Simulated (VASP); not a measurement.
Here is a VASP 6.6.1 calculation.

File INCAR:

```
SYSTEM = TiCo2
PREC     = Accurate       ! precision mode
ENCUT    = 520            ! plane-wave cutoff, eV
EDIFF    = 1E-6           ! SCF threshold, eV
ISMEAR   = 0              ! smearing method
SIGMA    = 0.15           ! smearing width, eV
LREAL    = .FALSE.        ! projectors in reciprocal space
LASPH    = .TRUE.         ! aspherical terms in the spheres
NELM     = 100            ! most SCF steps
ALGO     = Fast           ! electronic algorithm
ISIF     = 2              ! what is computed and relaxed
LWAVE    = .FALSE.        ! write WAVECAR
LCHARG   = .FALSE.        ! write CHGCAR
GGA      = PS             ! functional
NBANDS   = 39             ! bands
```

KPOINTS

```
Automatic mesh
0
G
  14 14 14
  0 0 0
```

POSCAR

```
TiCo2
1.0
    0.0000000000      3.2763183082      3.2763183082
    3.2763183082      0.0000000000      3.2763183082
    3.2763183082      3.2763183082      0.0000000000
Ti Co
2 4
Direct
    0.5000000000      0.5000000000      0.5000000000
    0.7500000000      0.7500000000      0.7500000000
    0.1250000000      0.1250000000      0.1250000000
    0.6250000000      0.1250000000      0.1250000000
    0.1250000000      0.1250000000      0.6250000000
    0.1250000000      0.6250000000      0.1250000000
```

Potentials or basis: VASP PAW PBE potentials, release 64 (Ti_sv, Co).

The run is started by

```console
$ cat potpaw_PBE.64/Ti_sv/POTCAR potpaw_PBE.64/Co/POTCAR > POTCAR
$ mpirun -np 1 vasp_std > vasp.out
```

**Question.** Estimate the band gap on the k mesh.

**Answer.** Zero (bands 30 and 31 overlap by 0.82 eV).

**Question.** What does it give for the pressure?

**Answer.** -0.6 GPa.

Caveat: the PAW data sets were made with another functional, which shifts forces and pressure a little; the run has no spin polarisation. Spin polarisation is off, so any magnetic state and its effect on volume and gap are missing.

Timing: the PBEsol single point behind this (6 atoms in its input) took 6.1 min of wall time on one MPI rank of Intel Xeon 6975P-C (Granite Rapids). The host was shared with other jobs.
